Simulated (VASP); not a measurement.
Runs of VASP 6.6.1 on CaF3. The structure is that of space group I4/mmm (No. 139), or close to it. The cells are those of the table. 

| cell | gap on the mesh (eV) | pressure (GPa) |
| --- | --- | --- |
| a = 4.195 Å, angles 126.2, 126.2, 79.6°, 4 atoms | none | -3.2 |
| a = 4.230 Å, angles 126.2, 126.2, 79.6°, 4 atoms | none | (a) |
| a = 4.298 Å, angles 126.2, 126.2, 79.6°, 4 atoms | none | -7.8 |
| a = 4.264 Å, angles 126.2, 126.2, 79.6°, 4 atoms | none | -6.5 |
| a = 4.160 Å, angles 126.2, 126.2, 79.6°, 4 atoms | none | (b) |
| a = 4.051 Å, angles 126.2, 126.2, 79.6°, 4 atoms | none | 7.2 |
| a = 4.088 Å, angles 126.2, 126.2, 79.6°, 4 atoms | none | (c) |
| a = 4.124 Å, angles 126.2, 126.2, 79.6°, 4 atoms | none | 1.2 |

Alike in all rows: task single point; level r2SCAN; potentials or basis VASP PAW PBE potentials, release 64 (Ca_sv, F); no spin polarisation; k mesh 9 × 9 × 9; cutoff (eV) 520; smearing methfessel-paxton 0.1 eV.

Q: Fill in the values left out.

A: (a) -5.0; (b) -1.1; (c) 4.0.

Caveats: the PAW data sets were made with another functional, which shifts forces and pressure a little; an odd number of electrons without spin polarisation forces a metal; a magnetic or distorted state may lie lower; the cell stands under tension (at least some runs); the cell stands under pressure (at least some runs).

A gap of «none» marks levels without a gap at the run's occupations.

Time and hardware: 8 timed runs behind this (r2SCAN single point; inputs of 4 atoms) took 1.7 to 2.4 min of wall time each (median 1.9 min), on one MPI rank of Intel Xeon 6975P-C (Granite Rapids). Launch command: `mpirun -np 1 vasp_std > vasp.out`. The hosts were shared with other jobs.
